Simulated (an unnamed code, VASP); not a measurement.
# TiSi3W in VASP and in the unnamed code

INCAR

```
PREC = Accurate ; ENCUT = 600
EDIFF = 1E-6 ; ISMEAR = 0
SIGMA = 0.1 ; LREAL = F
LASPH = T ; NELM = 100
ALGO = Normal ; ISIF = 3
LWAVE = F ; LCHARG = F
GGA = PE ; IBRION = 2
NSW = 90 ; EDIFFG = -0.04
```

File KPOINTS:

```
regular mesh
0
Gamma
  6 6 4
```

Contents of POSCAR:

```
TiSi3W
1.0
    4.7303823400      0.0000000000      0.0000000000
   -2.3651911700      4.0966312800      0.0000000000
    0.0000000000      0.0000000000      4.1924566100
Ti Si W
1 3 1
Direct
    0.0000000000      0.0000000000      0.0000000000
    0.3761700000      0.0000000000      0.5000000000
    0.0000000000      0.3761700000      0.5000000000
    0.6238300000      0.6238300000      0.5000000000
    0.0000000000      0.0000000000      0.5000000000
```

Input for the unnamed code:

```yaml
crystal:
  lattice:
    - [4.73038234, 0.0, 0.0]
    - [-2.36519117, 4.09663128, 0.0]
    - [0.0, 0.0, 4.19245661]
  atoms:
    - { symbol: Ti, position: [0.0, 0.0, 0.0] }
    - { symbol: Si, position: [0.37617, 0.0, 0.5] }
    - { symbol: Si, position: [0.0, 0.37617, 0.5] }
    - { symbol: Si, position: [0.62383, 0.62383, 0.5] }
    - { symbol: W, position: [0.0, 0.0, 0.5] }
basis:
  ecutwfc: 420
kpoints:
  mp_grid: { grid: [6, 6, 4] }
hamiltonian:
  xc: pbe
scf:
  occupations: { method: gaussian, width: 0.1 }
  lower_state_search: "off"
output:
  forces: true
  stress: true
  eigenvalues: true
relax:
  adjacent_minimum: "off"
  f_tol: 0.04
  max_steps: 70
  cell: { stress_tol: 0.4 }
```

Alike in both runs: task relaxation of cell and atoms; functional PBE; k mesh 6 × 6 × 4; occupations gaussian, width 0.1 eV; no spin polarisation.

|  | VASP | unnamed code |
| --- | --- | --- |
| version | VASP 6.6.1 | unnamed code |
| potentials or method | VASP PAW PBE potentials, release 64 (Ti_sv, Si, W_sv), cutoff 600 eV | scalar-relativistic, plane waves, PAW |
| valence electrons in the cell | 38 | 38 |

The unnamed code gave:

| Quantity | Value |
| --- | --- |
| gap on the k mesh at the Fermi level, each at its own relaxed structure (eV) | none |
| relaxed volume (Å³/atom) | 21.40 |
| relaxed cell length with the largest relative difference (Å) | 5.006 |

Q: What did VASP give for the same quantities?

A: gap on the k mesh at the Fermi level, each at its own relaxed structure (eV): none; relaxed volume (Å³/atom): 21.49; relaxed cell length with the largest relative difference (Å): 5.028.

A gap of «none» marks a metal or a gap that the smearing closes.

The k mesh is coarse, so the values compare programs but aren't converged. Neither program's run includes spin-orbit coupling. Noted on VASP's run: the volume moved by over 15 %.

Time and hardware:

- unnamed code: 69 s of wall time on 1 thread of an Arm Neoverse V1, started by `dft run input.yaml --threads 1 --pin off --max-ram 2560MiB --backend cpu --events-out ev --progress --plain --runs-dir out`.

Each time is that of a single run on a shared host, so it is rough. The unnamed code's time covers its whole relaxation, of 11 steps. The unnamed code was a development build. These times show the scale of the cost.
